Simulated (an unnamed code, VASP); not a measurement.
BN in VASP and in the unnamed code

```
B N
1.0
     2.49824    0.00000    0.00000
    -1.24912    2.16354    0.00000
     0.00000    0.00000    6.63570
B N
2 2
Direct
  0.33333 0.66667 0.25000
  0.66667 0.33333 0.75000
  0.33333 0.66667 0.75000
  0.66667 0.33333 0.25000
```

Alike in both runs: task relaxation of cell and atoms; functional r2SCAN; k mesh 20 × 20 × 6; occupations fermi-dirac, width 0.08 eV; no spin polarisation.

|  | VASP | unnamed code |
| --- | --- | --- |
| version | VASP 6.6.1 | unnamed code |
| potentials or method | VASP PAW PBE potentials, release 64 (B, N) | PAW with the unnamed code's default frozen-core files, scalar-relativistic |
| plane-wave cutoff (eV) | 660 | 500 |
| valence electrons in the cell | 16 | 16 |

|  | VASP | unnamed code | unnamed code less VASP |
| --- | --- | --- | --- |
| relaxed volume (Å³/atom) | 9.27 | 9.31 | +0.040 |
| relaxed length of the cell vector where the two differ most in proportion (Å) | 6.834 | 6.872 | +0.0384 |

VASP's potentials were made for PBE, not for r2SCAN.

Time and hardware:

|  | VASP | unnamed code |
| --- | --- | --- |
| wall time | not given | 24 s |
| run on | 1 core | 1 thread |
| processor | Intel Xeon 6975P-C (Granite Rapids) | Intel Xeon Platinum 8488C (Sapphire Rapids) |
| launch command | `mpirun -np 1 vasp_std > vasp.out` | `dft run input.yaml --threads 1 --pin off --max-ram 3072MiB --backend cpu --events-out ev --progress --plain --runs-dir out` |

Each time is that of a single run on a host shared with other jobs, which can slow it. The unnamed code's time covers its whole relaxation, of 5 steps. The unnamed code was a development build.
